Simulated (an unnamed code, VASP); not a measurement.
**One calculation of Ga3AsN2, two programs**

```
N As Ga
1.0
     3.53566    0.00000    0.00000
    -1.76783    3.06197    0.00000
     0.00000    0.00000    8.96664
N As Ga
2 1 3
Cartesian
  0.0000 0.0000 0.1823
  0.0000 2.0413 2.7913
  1.7678 1.0207 5.9113
  0.0000 2.0413 0.7709
  1.7678 1.0207 3.3664
  0.0000 0.0000 7.1527
```

Alike in both runs: task single point; functional PBE; k mesh 9 × 9 × 4; occupations fermi-dirac, width 0.02 eV; no spin polarisation.

|  | VASP | unnamed code |
| --- | --- | --- |
| version | VASP 6.6.1 | unnamed code |
| potentials or method | VASP PAW PBE potentials, release 64 (N, As_d, Ga_d) | plane waves, PAW |
| plane-wave cutoff (eV) | 700 | 420 |
| valence electrons in the cell | 64 | 64 |

The unnamed code gave:

```
pressure (GPa)                                                : -5.7
traceless stress, the component that is largest in VASP (GPa) : -0.33
rms of the force components (eV/Å)                            : 0.107
```

Problem. Estimate VASP's values.

Solution. Pressure (GPa): -5.6; traceless stress, the component that is largest in VASP (GPa): -0.35; rms of the force components (eV/Å): 0.106.

Atom by atom the forces differ by 0.004 eV/Å (rms over components).

Run times:

|  | VASP | unnamed code |
| --- | --- | --- |
| wall time | not given | 7.4 s |
| run on | 1 core | 2 threads |
| processor | AMD EPYC 7R43 (Zen 3) | Arm Neoverse V1 |
| launch command | `mpirun -np 1 vasp_std > vasp.out` | `dft run input.yaml --threads 2 --pin off --max-ram 3686MiB --backend cpu --events-out ev --progress --plain --runs-dir out` |

Each run was timed once on a host shared with other jobs, which can slow it. A time includes anything else that the run computed. The unnamed code was a development build.
